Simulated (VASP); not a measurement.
Set up this calculation in VASP 6.6.1, as the native input.

- Task: single point
- Functional: PBE
- Potentials or basis: VASP PAW PBE potentials, release 64 (W_sv, C, Ge_d, H)
- Cutoff: 520 eV
- k mesh: 4 × 4 × 1
- Occupations: gaussian, width 0.05 eV
- Spin: no spin polarisation
- Dipole correction: no
- Further INCAR settings: LREAL = Auto; ALGO = Normal; EDIFF = 1e-07; NBANDS = 95

The structure of GeH2W8C8 lies in POSCAR:

```
GeH2W8C8
1.0
    5.6955400000      0.0000000000      0.0000000000
   -2.8477700000      4.9324820000      0.0000000000
    0.0000000000      0.0000000000     16.1959050000
W C Ge H
8 8 1 2
Direct
    0.0000000000      0.0000000000      0.0617440000
   -0.0005336375     -0.0002153925      0.2411301196
    0.0000000200      0.5000000300      0.0617440000
    0.0000799240      0.5000714035      0.2338048883
    0.5000000000      0.0000000000      0.0617440000
    0.5003435006     -0.0001925547      0.2411035025
    0.5000000200      0.5000000300      0.0617440000
    0.5003821252      0.5007168622      0.2411181783
    0.3333269225      0.1667472886      0.1468753537
    0.3333595727      0.1669300218      0.3217042402
    0.3355617137      0.6678087325      0.1442364575
    0.3323200097      0.6663323373      0.3185425412
    0.8322570880      0.1644739444      0.1442286813
    0.8338553118      0.1678770112      0.3185065588
    0.8323165112      0.6677829009      0.1442418178
    0.8338790732      0.6663145547      0.3186747865
   -0.0001500993      0.5003994451      0.3886801429
    0.3337228917      0.1672802061      0.3891189646
    0.0009416249      0.4976286973      0.4824107348
```

One way to write it, as run:

INCAR

```
SYSTEM = GeH2W8C8
ALGO = Normal ; EDIFF = 1E-7
ENCUT = 520 ; GGA = PE
ISIF = 2 ; ISMEAR = 0
LASPH = .True. ; LCHARG = .True.
LELF = .True. ; LREAL = Auto
LVHAR = .True. ; LWAVE = .False.
NBANDS = 95 ; NELM = 60
PREC = Accurate ; SIGMA = 0.05
```

KPOINTS

```
k-points
0
Gamma
  4 4 1
  0 0 0
```

Potentials or basis: VASP PAW PBE potentials, release 64 (W_sv, C, Ge_d, H).

Run with:

```console
$ cat potpaw_PBE.64/W_sv/POTCAR potpaw_PBE.64/C/POTCAR potpaw_PBE.64/Ge_d/POTCAR potpaw_PBE.64/H/POTCAR > POTCAR
$ mpirun -np 1 vasp_std > vasp.out
```

Results of the run:

- Largest force: 0.771 eV/Å
- Band gap on the k mesh: zero (bands 80 and 81 overlap by 0.62 eV)

Caveat: there is no dipole correction, which matters where the two faces differ; spin-orbit coupling is left out, which moves the levels of the heavy elements.

Run time: 39 min on 1 thread of Oxide Virtual Turin-like Processor, with other jobs on the host, peak memory 0.62 GiB.
